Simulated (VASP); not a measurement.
Runs of VASP 6.6.1 on TaN. The structure is that of space group P6_3mc (No. 186), or close to it. The cells are those of the table. 

```csv
potentials or basis,cell,cutoff (eV),gap on the mesh (eV),pressure (GPa),largest force (eV/Å)
"VASP PAW PBE potentials, release 64 (Ta_pv, N)","a = 3.330, b = 3.330, c = 5.957 Å, angles 90.0, 90.0, 120.0°, 4 atoms",520,none,-18.7,1.23
"VASP PAW PBE potentials, release 64 (Ta_pv, N)","a = 3.077, b = 3.077, c = 6.729 Å, angles 90.0, 90.0, 120.0°, 4 atoms",520,0.02,-19.9,0.99
"VASP PAW PBE potentials, release 64 (Ta_pv, N)","a = 3.122, b = 3.122, c = 6.052 Å, angles 90.0, 90.0, 120.0°, 4 atoms",520,none,0.8,0.02
"VASP PAW PBE potentials, release 64 (Ta_sv_GW, N)","a = 3.163, b = 3.163, c = 6.131 Å, angles 90.0, 90.0, 120.0°, 4 atoms",700,none,-9.9,0.03
"VASP PAW PBE potentials, release 64 (Ta_sv_GW, N)","a = 3.164, b = 3.164, c = 5.892 Å, angles 90.0, 90.0, 120.0°, 4 atoms",700,none,3.2,0.97
"VASP PAW PBE potentials, release 64 (Ta_sv_GW, N)","a = 3.286, b = 3.286, c = 6.118 Å, angles 90.0, 90.0, 120.0°, 4 atoms",700,none,(b),0.45
"VASP PAW PBE potentials, release 64 (Ta_pv, N)","a = 3.114, b = 3.114, c = 6.811 Å, angles 90.0, 90.0, 120.0°, 4 atoms",520,0.04,-26.1,0.73
"VASP PAW PBE potentials, release 64 (Ta_sv_GW, N)","a = 3.250, b = 3.250, c = 5.584 Å, angles 90.0, 90.0, 120.0°, 4 atoms",700,none,(a),3.73
```

Alike in all rows: task single point; level PBEsol; no spin polarisation; k mesh 18 × 18 × 8; smearing gaussian 0.15 eV.

Question: Fill in the values left out.

Answer: (a) 12.6; (b) -22.4.

Caveats: the PAW data sets were made with another functional, which shifts forces and pressure a little; spin-orbit coupling is left out, which moves the levels of the heavy elements; the cell stands under tension (at least some runs); the stress differs along the axes, from -25 to -6 GPa (at least some runs); the stress differs along the axes, from -47 to -6 GPa (at least some runs); the stress differs along the axes, from -3 to 16 GPa (at least some runs); the stress differs along the axes, from -52 to -13 GPa (at least some runs).

A k mesh can miss the band edges, and the runs leave out spin-orbit coupling on Ta.

A gap of «none» marks levels without a gap at the run's occupations.

The runs don't all hold the same shells in valence.

Run times: 8 timed runs behind this (PBEsol single point; inputs of 4 atoms) needed 73 s to 7.6 min of wall time each (median 2.6 min), on one MPI rank of various AMD EPYC and Intel Xeon processors. Launch command: `mpirun -np 1 vasp_std > vasp.out`. The hosts were shared with other jobs, which can slow a run.
